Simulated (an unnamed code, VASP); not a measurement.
## KMgPd3: VASP beside the unnamed code

The input INCAR:

```
SYSTEM = KMgPd3
  ALGO = Normal
  EDIFF = 1E-7
  EDIFFG = -0.04
  ENCUT = 600
  GGA = PE
  GGA_COMPAT = .FALSE.
  IBRION = 2
  ISIF = 3
  ISMEAR = 0
  LASPH = .TRUE.
  LCHARG = .FALSE.
  LREAL = .FALSE.
  LWAVE = .FALSE.
  NELM = 120
  NELMIN = 4
  NSW = 90
  PREC = Accurate
  SIGMA = 0.1
```

The input KPOINTS:

```
k-points
0
G
  4 4 4
  0 0 0
```

The input POSCAR:

```
KMgPd3
1.0
    4.2936964100      0.0000000000      0.0000000000
    0.0000000000      4.2936964100      0.0000000000
    0.0000000000      0.0000000000      4.2936964100
K Mg Pd
1 1 3
Direct
    0.5000000000      0.5000000000      0.5000000000
    0.0000000000      0.0000000000      0.0000000000
    0.5000000000      0.0000000000      0.0000000000
    0.0000000000      0.5000000000      0.0000000000
    0.0000000000      0.0000000000      0.5000000000
```

Input for the unnamed code:

```yaml
crystal:
  lattice:
    - [4.29369641, 0.0, 0.0]
    - [0.0, 4.29369641, 0.0]
    - [0.0, 0.0, 4.29369641]
  atoms:
    - { symbol: K, position: [0.5, 0.5, 0.5] }
    - { symbol: Mg, position: [0.0, 0.0, 0.0] }
    - { symbol: Pd, position: [0.5, 0.0, 0.0] }
    - { symbol: Pd, position: [0.0, 0.5, 0.0] }
    - { symbol: Pd, position: [0.0, 0.0, 0.5] }
basis:
  ecutwfc: 420
kpoints:
  mp_grid: { grid: [4, 4, 4] }
hamiltonian:
  xc: pbe
scf:
  occupations: { method: gaussian, width: 0.1 }
  lower_state_search: "off"
output:
  forces: true
  stress: true
  eigenvalues: true
relax:
  adjacent_minimum: "off"
  f_tol: 0.04
  max_steps: 70
  cell: { stress_tol: 0.4 }
```

Change from the starting cell: species swapped into the KTaO3 type (Pm-3m, No. 221).

Alike in both runs: task relaxation of cell and atoms; functional PBE; k mesh 4 × 4 × 4; occupations gaussian, width 0.1 eV; no spin polarisation.

|  | VASP | unnamed code |
| --- | --- | --- |
| version | VASP 6.6.1 | unnamed code |
| potentials or method | VASP PAW PBE potentials, release 64 (K_sv, Mg, Pd), cutoff 600 eV | scalar-relativistic, plane waves, PAW |
| valence electrons in the cell | 41 | 73 |

The unnamed code gave:

```
gap on the k mesh at the Fermi level, each at its own relaxed structure (eV) : none
relaxed volume (Å³/atom)                                                     : 23.21
relaxed cell length with the largest relative difference (Å)                 : 4.877
```

**Question.** Which values does VASP return?

**Answer.** gap on the k mesh at the Fermi level, each at its own relaxed structure (eV): none; relaxed volume (Å³/atom): 23.32; relaxed cell length with the largest relative difference (Å): 4.886.

A gap of «none» marks a metal or a gap that the smearing closes. VASP's potentials hold 41 valence electrons a cell and the unnamed code's 73, so a difference there can come from the potentials and not from the codes.

The k mesh is coarse, so the values compare programs but aren't converged. Noted on VASP's run: the volume moved by over 15 %.

How long it took:

- unnamed code: 22 s of wall time on 1 thread of an Arm Neoverse V2, started by `dft run input.yaml --threads 1 --pin off --max-ram 2560MiB --backend cpu --events-out ev --progress --plain --runs-dir out`.

Each run was timed once on a shared host, so it is rough. The unnamed code's time covers its whole relaxation, of 9 steps. The unnamed code was a development build. These times show the scale of the cost.
